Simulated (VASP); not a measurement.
# AgO (I-4m2) in VASP: notebook

Runs on AgO. Level: PBEsol. Tasks: single point.

Everything below comes from runs of VASP 6.6.1. Logs are shortened: lines on timing, memory, paths and dates and some standing lists are left out, and cuts for length are marked.

### Step 1. The cell of the first run

The structure is tetragonal, space group I-4m2 (No. 119). The conventional cell has a = 3.235 Å, b = 3.235 Å, c = 4.936 Å, α = 90.00°, β = 90.00°, γ = 90.00°. Within 2.7 Å of Ag (site symmetry -4m2) lie 4 O at 2.03 Å. O (site symmetry -4m2) has 4 Ag at 2.03 Å within 2.7 Å.

### Step 2. Single point, PBEsol (strain -0.050 along x and y, +0.025 along z)

INCAR reads:

```
  PREC = Accurate
  ENCUT = 520
  EDIFF = 1E-6
  ISMEAR = 0
  SIGMA = 0.15
  LREAL = False
  LASPH = True
  NELM = 60
  ALGO = Normal
  ISIF = 2
  LWAVE = False
  LCHARG = True
  GGA = PS
  LELF = True
  LVHAR = True
  NBANDS = 16
```

KPOINTS reads:

```
Automatic mesh
0
Gamma
  18 18 18
```

POSCAR reads:

```
AgO
1.0
    0.0000000000      2.2876000000      2.4682000000
    2.2876000000      0.0000000000      2.4682000000
    2.2876000000      2.2876000000      0.0000000000
Ag O
1 1
Direct
    0.0000000000      0.0000000000      0.0000000000
    0.7500000000      0.7500000000      0.7500000000
```

Potentials or basis: VASP PAW PBE potentials, release 64 (Ag, O).

Launch:

```sh
$ cat potpaw_PBE.64/Ag/POTCAR potpaw_PBE.64/O/POTCAR > POTCAR
$ mpirun -np 1 vasp_std > vasp.out
```

OUTCAR:

```text
PREC = Accurate
   ENCUT = 520
   EDIFF = 1E-6
   ISMEAR = 0
   LREAL = False
   LASPH = True
   NELM = 60
   ISIF = 2
   GGA = PS

 ion  position               nearest neighbor table
   1  0.000  0.000  0.000-   2 2.03   2 2.03   2 2.03   2 2.03
   2  0.750  0.750  0.750-   1 2.03   1 2.03   1 2.03   1 2.03

  LATTYP: Found a body centered tetragonal cell.
 ALAT       =     3.2351549453
 C/A-ratio  =     1.5258620015

  Lattice vectors:

 A1 = (  -2.2876000000,   0.0000000000,   2.4682000000)
 A2 = (   2.2876000000,   0.0000000000,   2.4682000000)
 A3 = (   0.0000000000,   2.2876000000,  -2.4682000000)

Analysis of symmetry for initial positions (statically):
=====================================================================
 Subroutine PRICEL returns:
 Original cell was already a primitive cell.

 Routine SETGRP: Setting up the symmetry group for a
 body centered tetragonal supercell.

 Subroutine GETGRP returns: Found  8 space group operations
 (whereof  8 operations were pure point group operations)
 out of a pool of 16 trial point group operations.

The static configuration has the point symmetry D_2d.

Analysis of symmetry for dynamics (positions and initial velocities):
=====================================================================
 Subroutine PRICEL returns:
 Original cell was already a primitive cell.

 Routine SETGRP: Setting up the symmetry group for a
 body centered tetragonal supercell.

 Subroutine GETGRP returns: Found  8 space group operations
 (whereof  8 operations were pure point group operations)
 out of a pool of 16 trial point group operations.

The dynamic configuration has the point symmetry D_2d.

 Subroutine INISYM returns: Found  8 space group operations
 (whereof  8 operations are pure point group operations),
 and found     1 'primitive' translations

----------------------------------------------------------------------------------------

                                     Primitive cell

  volume of cell :      25.8327

  direct lattice vectors                    reciprocal lattice vectors
     0.000000000  2.287600000  2.468200000    -0.218569680  0.218569680  0.202576777
     2.287600000  0.000000000  2.468200000     0.218569680 -0.218569680  0.202576777
     2.287600000  2.287600000  0.000000000     0.218569680  0.218569680 -0.202576777

  length of vectors
     3.365282306  3.365282306  3.235154945     0.369571049  0.369571049  0.369571049

  position of ions in fractional coordinates (direct lattice)
     0.000000000  0.000000000  0.000000000
     0.750000000  0.750000000  0.750000000

  ion indices of the primitive-cell ions
   primitive index   ion index
                 1           1
                 2           2

----------------------------------------------------------------------------------------

 KPOINTS: Automatic mesh

Automatic generation of k-mesh.
 Grid dimensions read from file:
 generate k-points for:   18   18   18

 Generating k-lattice:

  Cartesian coordinates                     Fractional coordinates (reciprocal lattice)
    -0.012142760  0.012142760  0.011254265     0.055555556 -0.000000000  0.000000000
     0.012142760 -0.012142760  0.011254265    -0.000000000  0.055555556  0.000000000
     0.012142760  0.012142760 -0.011254265     0.000000000  0.000000000  0.055555556

  Length of vectors
     0.020531725  0.020531725  0.020531725

  Shift w.r.t. Gamma in fractional coordinates (k-lattice)
     0.000000000  0.000000000  0.000000000

 Subroutine IBZKPT returns following result:
 ===========================================

 Found    480 irreducible k-points:

 Following reciprocal coordinates:
            Coordinates               Weight
  0.000000  0.000000  0.000000      1.000000
  0.055556  0.000000  0.000000      8.000000
  0.111111  0.000000  0.000000      8.000000
  0.166667  0.000000  0.000000      8.000000
  0.222222 -0.000000  0.000000      8.000000
  0.277778  0.000000  0.000000      8.000000
[... 16 lines left out ...]
 -0.277778  0.055556  0.000000      8.000000
 -0.222222  0.055556  0.000000      8.000000
 [... further k-points ...]
   k-points           NKPTS =    480   k-points in BZ     NKDIM =    480   number of bands    NBANDS=     16
   number of dos      NEDOS =    301   number of ions     NIONS =      2
   total plane-waves  NPLWV =  18816
   dimension x,y,z NGX =    28 NGY =   28 NGZ =   24
   dimension x,y,z NGXF=    56 NGYF=   56 NGZF=   48
   ions per type =               1   1
   NGX,Y,Z   is equivalent  to a cutoff of  13.83, 13.83, 12.33 a.u.
   NGXF,Y,Z  is equivalent  to a cutoff of  27.66, 27.66, 24.67 a.u.
 SYSTEM =  unknown system
   PREC   = accura    normal or accurate (medium, high low for compatibility)
   ISTART =      0    job   : 0-new  1-cont  2-samecut
   ICHARG =      2    charge: 1-file 2-atom 10-const
   ISPIN  =      1    spin polarized calculation?
   LNONCOLLINEAR =      F non collinear calculations
   LSORBIT =      F    spin-orbit coupling
   LASPH  =      T    aspherical Exc in radial PAW
   ENCUT  =  520.0 eV  38.22 Ry    6.18 a.u.   6.26  6.26  6.02*2*pi/ulx,y,z
   NELM   =     60;   NELMIN=  2; NELMDL= -5     # of ELM steps
   EDIFF  = 0.1E-05   stopping-criterion for ELM
   LREAL  =      F    real-space projection
   EDIFFG = 0.1E-04   stopping-criterion for IOM
   NSW    =      0    number of steps for IOM
   IBRION =     -1    ionic relax: 0-MD 1-quasi-New 2-CG
   NFREE  =      0    steps in history (QN), initial steepest desc. (CG)
   ISIF   =      2    stress and relaxation
   ISYM   =      2    0-nonsym 1-usesym 2-fastsym
   POTIM  = 0.5000    time-step for ionic-motion
   TEBEG  =    0.0;   TEEND  =   0.0 temperature during run
   PSTRESS=    0.0 pullay stress
   NELECT =      17.0000    total number of electrons
   NUPDOWN=      -1.0000    fix difference up-down
   EMIN   =  10.00;   EMAX   =-10.00  energy-range for DOS
   EFERMI =   0.00;   METHOD = LEGACY
   ISMEAR =     0;   SIGMA  =   0.15  broadening in eV -4-tet -1-fermi 0-gaus
   EFERMI_NEDOS =   21; number of points for ismear=-14 and -15
   IALGO  =     38    algorithm
   IMIX   =      4    mixing-type and parameters
     AMIX     =   0.40;   BMIX     =  1.00
     AMIX_MAG =   1.60;   BMIX_MAG =  1.00
  volume/ion in A,a.u.               =      12.92        87.16
  Fermi-wavevector in a.u.,A,eV,Ry     =   1.423970  2.690914 27.588421  2.027692
  Thomas-Fermi vector in A             =   2.544511
   LORBIT       =      0    0 simple, 1 ext, 2 COOP (PROOUT), +10 PAW based schemes
   GGA     = PS    functional components
   LHFCALC =     F    Hartree Fock is set to
   AEXX    =    0.0000 exact exchange contribution
   IVDW    =     0    specifies the selected vdW correction
   LEPSILON=     F    determine dielectric tensor
   LRPA    =     F    only Hartree local field effects (RPA)
 non-spin polarized calculation
 Gauss-broadening in eV      SIGMA  =   0.15
  energy-cutoff  :      520.00
  volume of cell :       25.83
 maximum number of plane-waves:       717
 NGX is ok and might be reduce to    28

 number of electron      17.0000000 magnetization

 Free energy of the ion-electron system (eV)
  ---------------------------------------------------
  ext. energy  EPLUGINS =         0.00000000
  ---------------------------------------------------
  free energy    TOTEN  =        -7.79947453 eV

  energy without entropy =       -7.77736499  energy(sigma->0) =       -7.78841976

 E-fermi :   5.9051     XC(G=0): -11.7460

 val. band max:        5.9026902318   @ k =   0.4444  -0.0000   0.0000
 cond. band min:       5.9065337109   @ k =   0.3333   0.0556   0.2778
 fundamental gap:      0.0038434791
 Fermi energy:         5.9051497666

 k-point     1 :       0.0000    0.0000    0.0000
  band No.  band energies     occupation
      1     -13.1039      2.00000
      2      -0.9062      2.00000
      3      -0.7479      2.00000
      4      -0.7479      2.00000
      5       2.1713      2.00000
      6       2.4782      2.00000
[... 8 lines left out ...]
     15      25.1548      0.00000
     16      26.6865      0.00000

 k-point     2 :       0.0556    0.0000    0.0000
  band No.  band energies     occupation
      1     -13.0897      2.00000
      2      -0.9015      2.00000
      3      -0.7518      2.00000
      4      -0.7292      2.00000
      5       2.1695      2.00000
      6       2.4686      2.00000
[... 8 lines left out ...]
     15      25.5237      0.00000
     16      26.5427      0.00000

 k-point     3 :       0.1111    0.0000    0.0000
  band No.  band energies     occupation
      1     -13.0496      2.00000
      2      -0.8989      2.00000
      3      -0.7431      2.00000
      4      -0.6758      2.00000
      5       2.1682      2.00000
      6       2.4436      2.00000
[... 8 lines left out ...]
     15      25.5404      0.00000
     16      26.2139      0.00000

 k-point     4 :       0.1667    0.0000    0.0000
  band No.  band energies     occupation
      1     -12.9889      2.00000
      2      -0.9021      2.00000
      3      -0.6983      2.00000
      4      -0.5950      2.00000
      5       2.1778      2.00000
      6       2.4136      2.00000
[... 8 lines left out ...]
     15      25.3685      0.00000
     16      25.8912      0.00000
[... 324 lines left out ...]
 k-point    22 :      -0.3333    0.0556    0.0000
  band No.  band energies     occupation
      1     -12.7353      2.00000
      2      -0.6407      2.00000
      3      -0.4337      2.00000
      4      -0.2864      2.00000
      5       2.3656      2.00000
      6       2.5208      2.00000
[... 8 lines left out ...]
     15      25.9855      0.00000
     16      26.4358      0.00000

 k-point    23 :      -0.2778    0.0556    0.0000
  band No.  band energies     occupation
      1     -12.8017      2.00000
      2      -0.7886      2.00000
      3      -0.5069      2.00000
      4      -0.3701      2.00000
      5       2.3255      2.00000
      6       2.4154      2.00000
[... 8 lines left out ...]
     15      25.3198      0.00000
     16      26.1155      0.00000

 k-point    24 :      -0.2222    0.0556    0.0000
  band No.  band energies     occupation
      1     -12.8769      2.00000
      2      -0.8871      2.00000
      3      -0.5785      2.00000
      4      -0.4671      2.00000
      5       2.3190      2.00000
      6       2.3249      2.00000
[... 8 lines left out ...]
     15      24.9797      0.00000
     16      25.8985      0.00000

 [... further k-points ...]

------------------------ aborting loop because EDIFF is reached ----------------------------------------

  FORCE on cell =-STRESS in cart. coord.  units (eV):
  Direction    XX          YY          ZZ          XY          YZ          ZX
  --------------------------------------------------------------------------------------
  -------------------------------------------------------------------------------------
  Total        3.7955245      3.7955245      4.4862739      0.0000000      0.0000000      0.0000000
  in kB      235.4029284    235.4029284    278.2440251      0.0000000      0.0000000      0.0000000
  external PRESSURE =     249.6832940 kB  Pullay stress =       0.0000000 kB

 VOLUME and BASIS-vectors are now :
 -----------------------------------------------------------------------------
  energy-cutoff  :      520.00
  volume of cell :       25.83
      direct lattice vectors                 reciprocal lattice vectors
     0.000000000  2.287600000  2.468200000    -0.218569680  0.218569680  0.202576777
     2.287600000  0.000000000  2.468200000     0.218569680 -0.218569680  0.202576777
     2.287600000  2.287600000  0.000000000     0.218569680  0.218569680 -0.202576777

 POSITION                                       TOTAL-FORCE (eV/Angst)
 -----------------------------------------------------------------------------------
      0.00000      0.00000      0.00000         0.000000      0.000000     -0.000000
      3.43140      3.43140      3.70230        -0.000000     -0.000000      0.000000
 -----------------------------------------------------------------------------------
    total drift:                               -0.000002     -0.000002     -0.000004

  FREE ENERGIE OF THE ION-ELECTRON SYSTEM (eV)
  ---------------------------------------------------
  free  energy   TOTEN  =        -7.7994745313 eV

  energy  without entropy=       -7.7773649919  energy(sigma->0) =       -7.78841976
```

Wall time 3.7 min (1 thread of Intel Xeon Platinum 8488C (Sapphire Rapids), shared host); peak memory 0.31 GiB.

Results:

```
Free energy            : -7.7995 eV
Pressure               : 25.0 GPa
Band gap on the k mesh : zero (an odd number of electrons rules out a gap without spin polarisation)
```

Levels at points of the mesh, in eV from the Fermi level:
| k point | band 5 | band 6 | band 7 | band 8 | band 9 | band 10 | band 11 | band 12 | band 13 | band 14 |
| --- | --- | --- | --- | --- | --- | --- | --- | --- | --- | --- |
| (0.00, 0.00, 0.00) | -3.73 | -3.43 | 0.07 | 0.78 | 1.06 | 1.06 | 14.35 | 14.51 | 14.51 | 18.93 |
| (0.50, 0.00, 0.00) | -3.38 | -3.36 | -2.98 | -0.12 | -0.05 | 5.51 | 7.12 | 13.84 | 15.04 | 16.56 |
| (0.50, 0.50, 0.00) | -4.01 | -3.11 | -2.36 | -1.63 | -1.63 | 6.14 | 8.68 | 12.49 | 14.59 | 14.59 |
| (0.50, 0.00, 0.50) | -3.71 | -3.20 | -1.84 | -1.81 | -1.40 | 6.12 | 10.10 | 11.48 | 13.31 | 14.39 |

Caveat: the cell differs from its parent crystal (strain -0.050 along x and y, +0.025 along z); the cell stands under pressure; the PAW data sets were made with another functional, which shifts forces and pressure a little; an odd number of electrons without spin polarisation forces a metal; a magnetic or distorted state may lie lower.

### Step 3. Single point, PBEsol (strain -0.050 along x and y, +0.050 along z)

INCAR reads:

```
ALGO = Normal
EDIFF = 1E-6
ENCUT = 520
GGA = PS
ISIF = 2
ISMEAR = 0
LASPH = True
LCHARG = False
LREAL = False
LWAVE = False
NBANDS = 16
NELM = 60
PREC = Accurate
SIGMA = 0.15
```

KPOINTS reads:

```
k-points
0
Gamma
  18 18 18
```

POSCAR reads:

```
AgO
1.0
    0.0000000000      2.2876000000      2.5284000000
    2.2876000000      0.0000000000      2.5284000000
    2.2876000000      2.2876000000      0.0000000000
Ag O
1 1
Direct
    0.0000000000      0.0000000000      0.0000000000
    0.7500000000      0.7500000000      0.7500000000
```

Potentials or basis: VASP PAW PBE potentials, release 64 (Ag, O).

Launch:

```sh
$ cat potpaw_PBE.64/Ag/POTCAR potpaw_PBE.64/O/POTCAR > POTCAR
$ mpirun -np 1 vasp_std > vasp.out
```

It took 3.9 min on 1 thread of Intel Xeon Platinum 8488C (Sapphire Rapids), shared host; peak memory 0.29 GiB.

It converged, with:

```
Free energy            : -7.8990 eV
Pressure               : 19.4 GPa
Band gap on the k mesh : zero (an odd number of electrons rules out a gap without spin polarisation)
```

Stress tensor (GPa, compression positive):
```
17.87  0.00  0.00
 0.00 17.87  0.00
 0.00  0.00 22.40
```

Levels at points of the mesh, in eV from the Fermi level:
```
           k point  band 5  band 6  band 7  band 8  band 9  band 10  band 11  band 12  band 13  band 14
(0.00, 0.00, 0.00)   -3.68   -3.29    0.13    0.67    1.04     1.04    14.28    14.43    14.43    18.71
(0.50, 0.00, 0.00)   -3.31   -3.30   -2.86   -0.13   -0.04     5.47     7.08    13.58    15.12    16.33
(0.50, 0.50, 0.00)   -3.94   -3.02   -2.40   -1.58   -1.58     6.11     8.29    12.61    14.60    14.60
(0.50, 0.00, 0.50)   -3.57   -3.16   -1.80   -1.72   -1.28     6.09    10.07    11.34    12.94    14.35
```

Caveat: the cell differs from its parent crystal (strain -0.050 along x and y, +0.050 along z); the cell stands under pressure; the PAW data sets were made with another functional, which shifts forces and pressure a little; an odd number of electrons without spin polarisation forces a metal; a magnetic or distorted state may lie lower.

### Step 4. Single point, PBEsol (strain +0.000 along x and y, -0.050 along z)

INCAR reads:

```
ALGO     = Normal         # electronic algorithm
EDIFF    = 1E-6           # SCF threshold, eV
ENCUT    = 520            # plane-wave cutoff, eV
GGA      = PS             # functional
ISIF     = 2              # what is computed and relaxed
ISMEAR   = 0              # smearing method
LASPH    = T              # aspherical terms in the spheres
LCHARG   = F              # write CHGCAR
LREAL    = F              # projectors in reciprocal space
LWAVE    = F              # write WAVECAR
NBANDS   = 16             # bands
NELM     = 60             # most SCF steps
PREC     = Accurate       # precision mode
SIGMA    = 0.15           # smearing width, eV
```

KPOINTS is that of step 3.

POSCAR reads:

```
AgO
1.0
    0.0000000000      2.4080000000      2.2876000000
    2.4080000000      0.0000000000      2.2876000000
    2.4080000000      2.4080000000      0.0000000000
Ag O
1 1
Direct
    0.0000000000      0.0000000000      0.0000000000
    0.7500000000      0.7500000000      0.7500000000
```

Launch:

```sh
$ cat potpaw_PBE.64/Ag/POTCAR potpaw_PBE.64/O/POTCAR > POTCAR
$ mpirun -np 1 vasp_std > vasp.out
```

Wall time 4.5 min (1 thread of Intel Xeon Platinum 8488C (Sapphire Rapids), shared host); peak memory 0.32 GiB.

It converged, with:

```yaml
Free_energy: -7.8884 eV
Pressure: 19.7 GPa
Band_gap_on_the_k_mesh: zero (an odd number of electrons rules out a gap without spin polarisation)
```

Stress tensor (GPa, compression positive):
```
20.50  0.00  0.00
 0.00 20.50  0.00
 0.00  0.00 18.14
```

Levels at points of the mesh, in eV from the Fermi level:
```tsv
k point	band 7	band 8	band 9	band 10	band 11	band 12
(0.00, 0.00, 0.00)	0.10	0.91	0.91	1.05	14.27	14.27
(0.50, 0.00, 0.00)	-2.97	-0.10	-0.04	5.49	7.04	13.83
(0.50, 0.50, 0.00)	-1.80	-1.57	-1.57	6.09	10.04	11.24
(0.50, 0.00, 0.50)	-2.06	-1.70	-1.41	6.07	9.14	11.92
```

Caveat: the cell differs from its parent crystal (strain +0.000 along x and y, -0.050 along z); the cell stands under pressure; the PAW data sets were made with another functional, which shifts forces and pressure a little; an odd number of electrons without spin polarisation forces a metal; a magnetic or distorted state may lie lower.

### Step 5. Summary

| cell | gap on the mesh (eV) | pressure (GPa) |
| --- | --- | --- |
| a = 3.365, b = 3.365, c = 3.235 Å, angles 61.3, 61.3, 57.5°, 2 atoms | none | 25.0 |
| a = 3.410, b = 3.410, c = 3.235 Å, angles 61.7, 61.7, 56.6°, 2 atoms | none | 19.4 |
| a = 3.321, b = 3.321, c = 3.405 Å, angles 59.2, 59.2, 61.7°, 2 atoms | none | 19.7 |

Alike in all rows: task single point; level PBEsol; potentials or basis VASP PAW PBE potentials, release 64 (Ag, O); no spin polarisation; k mesh 18 × 18 × 18; cutoff (eV) 520; smearing gaussian 0.15 eV.

Caveats: the cell stands under pressure; the PAW data sets were made with another functional, which shifts forces and pressure a little; an odd number of electrons without spin polarisation forces a metal; a magnetic or distorted state may lie lower.

Total energies depend on the potentials used, so only differences within one code and one set of settings carry meaning.
